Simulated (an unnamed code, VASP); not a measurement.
# Two plane-wave programs on HF

Contents of INCAR:

```
SYSTEM = HF
  PREC = Accurate
  ENCUT = 600
  EDIFF = 1E-6
  ISMEAR = 0
  SIGMA = 0.02
  LREAL = .False.
  LASPH = .True.
  NELM = 80
  ALGO = Normal
  ISIF = 3
  LWAVE = .False.
  LCHARG = .False.
  GGA = PE
  IBRION = 2
  NSW = 100
  EDIFFG = -0.01
```

The input KPOINTS:

```
regular mesh
0
Gamma
  10 10 6
  0 0 0
```

Contents of POSCAR:

```
HF
1.0
    2.2153119591      0.0000000000      0.0000000000
    0.0000000000      2.2153119591      0.0000000000
    0.0000000000      0.0000000000      3.9234156163
H F
1 1
Direct
    0.5000000000      0.5000000000      0.0000000000
    0.0000000000      0.0000000000      0.0000000000
```

Input for the unnamed code:

```yaml
crystal:
  lattice:
    - [2.2153119591, 0.0, 0.0]
    - [0.0, 2.2153119591, 0.0]
    - [0.0, 0.0, 3.9234156163]
  atoms:
    - { symbol: H, position: [0.5, 0.5, 0.0] }
    - { symbol: F, position: [0.0, 0.0, 0.0] }
basis:
  ecutwfc: 420
kpoints:
  mp_grid: { grid: [10, 10, 6] }
hamiltonian:
  xc: pbe
scf:
  occupations: { method: gaussian, width: 0.02 }
output:
  forces: true
  stress: true
  eigenvalues: true
relax:
  adjacent_minimum: "off"
  f_tol: 0.01
  max_steps: 80
  cell: { stress_tol: 0.05 }
```

Alike in both runs: task relaxation of cell and atoms; functional PBE; k mesh 10 × 10 × 6; occupations gaussian, width 0.02 eV; no spin polarisation.

```csv
,VASP,unnamed code
version,VASP 6.6.1,unnamed code
potentials or method,"VASP PAW PBE potentials, release 64 (H, F), cutoff 600 eV","scalar-relativistic, plane waves, PAW"
valence electrons in the cell,8,8
```

The unnamed code gave:

```
gap on the k mesh at the Fermi level, each at its own relaxed structure (eV) : 3.00
relaxed volume (Å³/atom)                                                     : 9.62
relaxed cell length with the largest relative difference (Å)                 : 3.926
```

Question: What did VASP give for the same quantities?

Answer: gap on the k mesh at the Fermi level, each at its own relaxed structure (eV): 2.94; relaxed volume (Å³/atom): 8.59; relaxed cell length with the largest relative difference (Å): 3.517.

One of these differences is far larger than is usual between the two programs; its cause wasn't traced.

Run times:

|  | unnamed code | VASP |
| --- | --- | --- |
| wall time | 4.6 s | not given |
| run on | 1 thread | 1 core |
| processor | Arm Neoverse V1 | Intel Xeon Platinum 8488C (Sapphire Rapids) |
| launch command | `dft run input.yaml --threads 1 --pin off --max-ram 2560MiB --backend cpu --events-out ev --progress --plain --runs-dir out` | `mpirun -np 1 vasp_std > vasp.out` |

Each time is that of a single run on a host shared with other jobs, which can slow it. The unnamed code's time covers its whole relaxation, of 4 steps. The unnamed code was a development build.
